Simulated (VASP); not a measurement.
Write the native input for VASP 6.6.1 that does the following.

- Task: single point
- Functional: r2SCAN
- Dispersion: rVV10
- Potentials or basis: VASP PAW PBE potentials, release 64 (Nb_sv, Ge_d, Sb)
- Cutoff: 520 eV
- k mesh: 4 × 4 × 10
- Occupations: fermi-dirac, width 0.03 eV
- Spin: no spin polarisation
- Dipole correction: no
- Further INCAR settings: ALGO = Normal; EDIFF = 1e-06; NBANDS = 39

The system is Nb2GeSb4.

```xyz
7
Lattice="7.5036 0.0000 0.0000 0.0000 7.5036 0.0000 0.0000 0.0000 2.9567" Properties=species:S:1:pos:R:3 pbc="T T T"
Nb    3.7518    0.0000    1.4784
Nb    0.0000    3.7518    1.4784
Ge    0.0000    0.0000    0.0000
Sb    1.9225    5.5812    0.0000
Sb    1.9225    1.9225    0.0000
Sb    5.5812    5.5812    0.0000
Sb    5.5812    1.9225    0.0000
```

These files were run (other wordings do the same):

POSCAR

```
Nb2GeSb4
1.0
    7.5036494188      0.0000000000      0.0000000000
    0.0000000000      7.5036494188      0.0000000000
    0.0000000000      0.0000000000      2.9567379247
Nb Ge Sb
2 1 4
Direct
    0.5000000000      0.0000000000      0.5000000000
    0.0000000000      0.5000000000      0.5000000000
    0.0000000000      0.0000000000      0.0000000000
    0.2562020537      0.7437979463      0.0000000000
    0.2562020537      0.2562020537      0.0000000000
    0.7437979463      0.7437979463      0.0000000000
    0.7437979463      0.2562020537      0.0000000000
```

INCAR.step1

```
SYSTEM = Nb2GeSb4
PREC     = Accurate       ! precision mode
ENCUT    = 520            ! plane-wave cutoff, eV
ISMEAR   = -1             ! smearing method
SIGMA    = 0.03           ! smearing width, eV
LREAL    = .FALSE.        ! projectors in reciprocal space
LASPH    = .TRUE.         ! aspherical terms in the spheres
NELM     = 100            ! most SCF steps
NBANDS   = 39             ! bands
GGA      = PE             ! functional
ALGO     = Normal         ! electronic algorithm
EDIFF    = 1E-4           ! SCF threshold, eV
LWAVE    = .TRUE.         ! write WAVECAR
LCHARG   = .FALSE.        ! write CHGCAR
```

INCAR.step2

```
SYSTEM = Nb2GeSb4
PREC     = Accurate       ! precision mode
ENCUT    = 520            ! plane-wave cutoff, eV
EDIFF    = 1E-6           ! SCF threshold, eV
ISMEAR   = -1             ! smearing method
SIGMA    = 0.03           ! smearing width, eV
LREAL    = .FALSE.        ! projectors in reciprocal space
LASPH    = .TRUE.         ! aspherical terms in the spheres
NELM     = 100            ! most SCF steps
ALGO     = Normal         ! electronic algorithm
ISIF     = 2              ! what is computed and relaxed
LWAVE    = .FALSE.        ! write WAVECAR
LCHARG   = .TRUE.         ! write CHGCAR
METAGGA  = R2SCAN         ! meta-GGA
LMIXTAU  = .TRUE.       
LUSE_VDW = .TRUE.       
IVDW_NL  = 2            
BPARAM   = 11.95        
CPARAM   = 0.0093       
LELF     = .TRUE.         ! ELF
LVHAR    = .TRUE.       
NBANDS   = 39             ! bands
ISTART   = 1
```

KPOINTS

```
regular mesh
0
G
  4 4 10
  0 0 0
```

Potentials or basis: VASP PAW PBE potentials, release 64 (Nb_sv, Ge_d, Sb).

Command:

```bash
$ cat potpaw_PBE.64/Nb_sv/POTCAR potpaw_PBE.64/Ge_d/POTCAR potpaw_PBE.64/Sb/POTCAR > POTCAR
$ cp INCAR.step1 INCAR
$ mpirun -np 1 vasp_std > vasp.out
$ cp INCAR.step2 INCAR
$ mpirun -np 1 vasp_std > vasp.out
```

Results of the run:

| Property | Result |
| --- | --- |
| Pressure | -0.1 GPa |
| Largest force | 0.026 eV/Å |
| Band gap on the k mesh | zero (bands 30 and 31 overlap by 1.86 eV) |

Caveat: the PAW data sets were made with another functional, which shifts forces and pressure a little; spin-orbit coupling is left out, which moves the levels of the heavy elements.

Wall time 16 min on 1 thread of Intel Xeon 8481C, on a shared host, peak memory 0.71 GiB.
